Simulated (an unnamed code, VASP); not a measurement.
## Two plane-wave programs on Hf12HI

```
Hf I H
1.0
     6.25270    0.00000    0.00000
    -2.08423    5.89511    0.00000
     0.00000    0.00000   24.83091
Hf I H
12 1 1
Direct
  0.25000 0.25000 0.32218
  0.25000 0.75000 0.32218
  0.75000 0.25000 0.32218
  0.75000 0.75000 0.32218
  0.50000 0.50000 0.42498
  0.50000 0.00000 0.42498
  0.00000 0.50000 0.42498
  0.00000 0.00000 0.42498
  0.75000 0.75000 0.52778
  0.75000 0.25000 0.52778
  0.25000 0.75000 0.52778
  0.25000 0.25000 0.52778
  0.91667 0.58333 0.67460
  0.91667 0.58333 0.60511
```

Alike in both runs: task single point; functional PBE; k mesh 5 × 5 × 1; occupations fermi-dirac, width 0.05 eV; no spin polarisation.

```csv
,VASP,unnamed code
version,VASP 6.6.1,unnamed code
potentials or method,"VASP PAW PBE potentials, release 64 (Hf_pv, I, H)",unnamed-code PAW
plane-wave cutoff (eV),400,420
valence electrons in the cell,128,330
```

```csv
,VASP,unnamed code,unnamed code less VASP
gap on the k mesh at the Fermi level (eV),none,none,-
rms of the force components (eV/Å),0.353,0.344,-0.0087
```

Atom by atom the forces differ by 0.011 eV/Å (rms over components). A gap of «none» marks a metal or a gap that the smearing closes. VASP's potentials hold 128 valence electrons a cell and the unnamed code's 330, so a difference there can come from the potentials and not from the codes.

Spin-orbit coupling is off throughout.

Run times:

- unnamed code: 80 s of wall time on 4 threads of an Arm Neoverse V1, started by `dft run input.yaml --threads 4 --pin off --max-ram 11264MiB --backend cpu --events-out ev --progress --plain --runs-dir out`.

Each run was timed once on a shared host, so it is rough. A time includes anything else that the run computed. The unnamed code was a development build. These times show the scale of the cost.
